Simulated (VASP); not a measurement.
# MgC2 (P4_2/mnm) in VASP: single point with LDA

Aim: the single point of MgC2 with LDA.

All numbers are computed with VASP 6.6.1; they aren't measurements. Logs are shortened: lines on timing, memory, paths and dates and some standing lists are left out, and cuts for length are marked.

### 1 The cell of the first run

Symmetry: P4_2/mnm, No. 136, tetragonal system. Conventional cell: a = 3.884 Å, b = 3.884 Å, c = 4.841 Å, α = 90.00°, β = 90.00°, γ = 90.00°. Mg (site symmetry mmm) has 10 C at 2.12 to 2.82 Å within 2.9 Å. Within 1.7 Å of C (site symmetry m2m) lie 1 C at 1.24 Å.

### 2 Single point, LDA

Contents of INCAR:

```
PREC = Accurate
ENCUT = 840
EDIFF = 1E-6
ISMEAR = 0
SIGMA = 0.02
LREAL = False
LASPH = True
NELM = 120
ALGO = Normal
ISIF = 2
LWAVE = False
LCHARG = False
GGA = CA
NBANDS = 27
GGA_COMPAT = False
```

Contents of KPOINTS:

```
Automatic mesh
0
Gamma
  6 6 5
```

Contents of POSCAR:

```
MgC2
1.0
    3.8838050834      0.0000000000      0.0000000000
    0.0000000000      3.8838050834      0.0000000000
    0.0000000000      0.0000000000      4.8405190057
Mg C
2 4
Direct
    0.5000000000      0.5000000000      0.0000000000
    0.0000000000      0.0000000000      0.5000000000
    0.8867157882      0.8867157882      0.0000000000
    0.6132842118      0.3867157882      0.5000000000
    0.1132842118      0.1132842118      0.0000000000
    0.3867157882      0.6132842118      0.5000000000
```

Potentials or basis: VASP PAW LDA potentials, release 64 (Mg_sv, C).

Command:

```
cat potpaw_LDA.64/Mg_sv/POTCAR potpaw_LDA.64/C/POTCAR > POTCAR
mpirun -np 1 vasp_std > vasp.out
```

OUTCAR:

```text
PREC = Accurate
   ENCUT = 840
   EDIFF = 1E-6
   ISMEAR = 0
   LREAL = False
   LASPH = True
   NELM = 120
   ISIF = 2
   GGA = CA

 ion  position               nearest neighbor table
   1  0.500  0.500  0.000-   3 2.12   5 2.12
   2  0.000  0.000  0.500-   4 2.12   6 2.12
   3  0.887  0.887  0.000-   5 1.24   1 2.12
   4  0.613  0.387  0.500-   6 1.24   2 2.12
   5  0.113  0.113  0.000-   3 1.24   1 2.12
   6  0.387  0.613  0.500-   4 1.24   2 2.12

  LATTYP: Found a simple tetragonal cell.
 ALAT       =     3.8838050834
 C/A-ratio  =     1.2463341753

  Lattice vectors:

 A1 = (   3.8838050834,   0.0000000000,   0.0000000000)
 A2 = (   0.0000000000,   3.8838050834,   0.0000000000)
 A3 = (   0.0000000000,   0.0000000000,   4.8405190057)

Analysis of symmetry for initial positions (statically):
=====================================================================
 Subroutine PRICEL returns:
 Original cell was already a primitive cell.

 Routine SETGRP: Setting up the symmetry group for a
 simple tetragonal supercell.

 Subroutine GETGRP returns: Found 16 space group operations
 (whereof  8 operations were pure point group operations)
 out of a pool of 16 trial point group operations.

The static configuration has the point symmetry D_2h.
 The point group associated with its full space group is D_4h.

Analysis of symmetry for dynamics (positions and initial velocities):
=====================================================================
 Subroutine PRICEL returns:
 Original cell was already a primitive cell.

 Routine SETGRP: Setting up the symmetry group for a
 simple tetragonal supercell.

 Subroutine GETGRP returns: Found 16 space group operations
 (whereof  8 operations were pure point group operations)
 out of a pool of 16 trial point group operations.

The dynamic configuration has the point symmetry D_2h.
 The point group associated with its full space group is D_4h.

 Subroutine INISYM returns: Found 16 space group operations
 (whereof  8 operations are pure point group operations),
 and found     1 'primitive' translations

----------------------------------------------------------------------------------------

[... 99 lines left out ...]
   NELM   =    120;   NELMIN=  2; NELMDL= -5     # of ELM steps
   EDIFF  = 0.1E-05   stopping-criterion for ELM
   LREAL  =      F    real-space projection
   EDIFFG = 0.1E-04   stopping-criterion for IOM
   NSW    =      0    number of steps for IOM
   IBRION =     -1    ionic relax: 0-MD 1-quasi-New 2-CG
   NFREE  =      0    steps in history (QN), initial steepest desc. (CG)
   ISIF   =      2    stress and relaxation
   ISYM   =      2    0-nonsym 1-usesym 2-fastsym
   POTIM  = 0.5000    time-step for ionic-motion
   TEBEG  =    0.0;   TEEND  =   0.0 temperature during run
   PSTRESS=    0.0 pullay stress
   NELECT =      36.0000    total number of electrons
   NUPDOWN=      -1.0000    fix difference up-down
   EMIN   =  10.00;   EMAX   =-10.00  energy-range for DOS
   EFERMI =   0.00;   METHOD = LEGACY
   ISMEAR =     0;   SIGMA  =   0.02  broadening in eV -4-tet -1-fermi 0-gaus
   EFERMI_NEDOS =   21; number of points for ismear=-14 and -15
   IALGO  =     38    algorithm
   IMIX   =      4    mixing-type and parameters
     AMIX     =   0.40;   BMIX     =  1.00
     AMIX_MAG =   1.60;   BMIX_MAG =  1.00
  volume/ion in A,a.u.               =      12.17        82.12
  Fermi-wavevector in a.u.,A,eV,Ry     =   1.293322  2.444025 22.758225  1.672682
  Thomas-Fermi vector in A             =   2.424975
   LORBIT       =      0    0 simple, 1 ext, 2 COOP (PROOUT), +10 PAW based schemes
   GGA     = CA    functional components
   LHFCALC =     F    Hartree Fock is set to
   AEXX    =    0.0000 exact exchange contribution
   IVDW    =     0    specifies the selected vdW correction
   LEPSILON=     F    determine dielectric tensor
   LRPA    =     F    only Hartree local field effects (RPA)
 non-spin polarized calculation
 Gauss-broadening in eV      SIGMA  =   0.02
  energy-cutoff  :      840.00
  volume of cell :       73.01
 maximum number of plane-waves:      4070
 NGX is ok and might be reduce to    40

 number of electron      36.0000001 magnetization

 Free energy of the ion-electron system (eV)
  ---------------------------------------------------
  ext. energy  EPLUGINS =         0.00000000
  ---------------------------------------------------
  free energy    TOTEN  =       -40.97624672 eV

  energy without entropy =      -40.97624672  energy(sigma->0) =      -40.97624672

 E-fermi :   1.2560     XC(G=0): -10.3057

 val. band max:        1.1492126085   @ k =   0.5000   0.5000   0.4000
 cond. band min:       3.4663366504   @ k =   0.0000   0.0000   0.0000
 fundamental gap:      2.3171240419
 Fermi energy:         1.2559887360

 k-point     1 :       0.0000    0.0000    0.0000
  band No.  band energies     occupation
      1     -71.2346      2.00000
      2     -71.2342      2.00000
      3     -38.7810      2.00000
      4     -38.7810      2.00000
      5     -38.7554      2.00000
      6     -38.7494      2.00000
[... 709 lines left out ...]
     26      12.0233      0.00000
     27      13.1059      0.00000

 [... further k-points ...]

------------------------ aborting loop because EDIFF is reached ----------------------------------------

  FORCE on cell =-STRESS in cart. coord.  units (eV):
  Direction    XX          YY          ZZ          XY          YZ          ZX
  --------------------------------------------------------------------------------------
  -------------------------------------------------------------------------------------
  Total        0.1292059      0.1292059      0.0031400     -0.0000000      0.0000000      0.0000000
  in kB        2.8352160      2.8352160      0.0689019     -0.0000000      0.0000000      0.0000000
  external PRESSURE =       1.9131113 kB  Pullay stress =       0.0000000 kB

 VOLUME and BASIS-vectors are now :
 -----------------------------------------------------------------------------
  energy-cutoff  :      840.00
  volume of cell :       73.01
      direct lattice vectors                 reciprocal lattice vectors
     3.883805083  0.000000000  0.000000000     0.257479451  0.000000000  0.000000000
     0.000000000  3.883805083  0.000000000     0.000000000  0.257479451  0.000000000
     0.000000000  0.000000000  4.840519006     0.000000000  0.000000000  0.206589417

 POSITION                                       TOTAL-FORCE (eV/Angst)
 -----------------------------------------------------------------------------------
      1.94190      1.94190      0.00000        -0.000000     -0.000000      0.000000
      0.00000      0.00000      2.42026        -0.000000     -0.000000      0.000000
      3.44383      3.44383      0.00000        -0.056062     -0.056062     -0.000000
      2.38188      1.50193      2.42026         0.056062     -0.056062     -0.000000
      0.43997      0.43997      0.00000         0.056062      0.056062      0.000000
      1.50193      2.38188      2.42026        -0.056062      0.056062      0.000000
 -----------------------------------------------------------------------------------
    total drift:                                0.000000      0.000000     -0.000000

  FREE ENERGIE OF THE ION-ELECTRON SYSTEM (eV)
  ---------------------------------------------------
  free  energy   TOTEN  =       -40.9762467206 eV

  energy  without entropy=      -40.9762467206  energy(sigma->0) =      -40.97624672
```

OSZICAR:

```text
N       E                     dE             d eps       ncg     rms          rms(c)
DAV:   1     0.375158314298E+03    0.37516E+03   -0.26883E+04  1652   0.195E+03
DAV:   2    -0.841857195158E+01   -0.38358E+03   -0.37152E+03  1874   0.492E+02
DAV:   3    -0.425521553694E+02   -0.34134E+02   -0.33795E+02  2617   0.113E+02
DAV:   4    -0.467683870740E+02   -0.42162E+01   -0.41693E+01  2385   0.349E+01
DAV:   5    -0.471055737983E+02   -0.33719E+00   -0.33715E+00  2194   0.670E+00    0.138E+01
DAV:   6    -0.415992311695E+02    0.55063E+01   -0.84964E+00  1770   0.143E+01    0.630E+00
DAV:   7    -0.410023105040E+02    0.59692E+00   -0.31688E+00  2206   0.822E+00    0.244E+00
DAV:   8    -0.409927355653E+02    0.95749E-02   -0.41209E-01  1828   0.336E+00    0.609E-01
DAV:   9    -0.409759409562E+02    0.16795E-01   -0.58413E-02  1877   0.127E+00    0.189E-01
DAV:  10    -0.409763087137E+02   -0.36776E-03   -0.36760E-03  2143   0.321E-01    0.605E-02
DAV:  11    -0.409762460331E+02    0.62681E-04   -0.24128E-04  2107   0.898E-02    0.199E-02
DAV:  12    -0.409762478323E+02   -0.17992E-05   -0.27979E-05  2100   0.369E-02    0.101E-02
DAV:  13    -0.409762466599E+02    0.11725E-05   -0.36631E-06  1806   0.128E-02    0.209E-03
DAV:  14    -0.409762467206E+02   -0.60752E-07   -0.45766E-07  1040   0.495E-03
   1 F= -.40976247E+02 E0= -.40976247E+02  d E =-.104860E-15
```

Run time: 88 s. Hardware: 1 thread of AMD EPYC 7R13 (Zen 3), shared host; peak memory 0.23 GiB.

Results:

```yaml
Free_energy: -40.9762 eV
Pressure: 0.2 GPa
Largest_force: 0.079 eV/Å
Band_gap_on_the_k_mesh: 2.32 eV (least direct gap 2.66 eV)
```

Forces on the atoms (eV/Å):
```
Mg   0.000  0.000  0.000
Mg   0.000  0.000  0.000
C   -0.056 -0.056  0.000
C    0.056 -0.056  0.000
C    0.056  0.056  0.000
C   -0.056  0.056  0.000
```

Stress tensor (GPa, compression positive):
```
0.28 0.00 0.00
0.00 0.28 0.00
0.00 0.00 0.01
```
